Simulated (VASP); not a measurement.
The system is Li2Pt.

```xyz
3
Lattice="3.4900 0.0000 0.0000 -1.7450 3.0224 0.0000 0.0000 0.0000 3.8390" Properties=species:S:1:pos:R:3 pbc="T T T"
Pt    0.0000    0.0000    0.0000
Li    0.0000    2.0150    1.9195
Li    1.7450    1.0075    1.9195
```

* Program: VASP 6.6.1
* Task: relaxation of cell and atoms
* Functional: LDA
* Potentials or basis: VASP PAW LDA potentials, release 64 (Pt, Li_sv)
* Cutoff: 750 eV
* k mesh: 8 × 8 × 7
* Occupations: gaussian, width 0.1 eV
* Spin: no spin polarisation

At the start: pressure -8.5 GPa; volume 13.50 Å³/atom.

How do energy, volume and symmetry change on relaxing?

Over 15 steps the energy falls by 557.0 meV/atom and the volume is 12.77 Å³/atom (-5.4 %); space group P6/mmm (No. 191, to 0.1 Å) before and after.

Step by step:
```
step  energy change (eV)  largest force (eV/Å)  pressure (GPa)  volume (Å³)
   1              0.0000                0.0000           -8.45        40.49
   2             -0.5097                0.0000           -2.59        36.36
   3              0.7314                0.0000           86.69        24.39
   4             -0.7565                0.0000            3.18        33.89
   5             -0.8627                0.0000           19.47        30.06
   6             -0.8814                0.0000           12.40        31.38
   7             -1.1817                0.0000           13.08        31.74
   8             -1.1658                0.0000           26.50        31.64
   9             -1.3614                0.0000           17.55        31.86
  10             -1.6422                0.0000            2.25        36.57
  11             -1.6545                0.0000           -1.36        38.30
  12             -1.6549                0.0000           -0.92        38.07
  13             -1.6660                0.0000           -0.63        38.18
  14             -1.6570                0.0000            0.81        38.47
  15             -1.6711                0.0000           -0.04        38.31
```

Final structure:
```xyz
3
Lattice="4.1201 0.0000 0.0000 -2.0600 3.5681 0.0000 0.0000 0.0000 2.6062" Properties=species:S:1:pos:R:3 pbc="T T T"
Pt    0.0000    0.0000    2.6062
Li    0.0000    2.3787    1.3031
Li    2.0600    1.1894    1.3031
```

Caveat: a cell axis changed by over 15 % at a fixed basis, so the end point is rough.

The LDA cell relaxation behind this (3 atoms in its input) took 3 min on one MPI rank of Intel Xeon 8481C. The command was `mpirun -np 1 vasp_std > vasp.out`. The host was shared, so the time is rough.
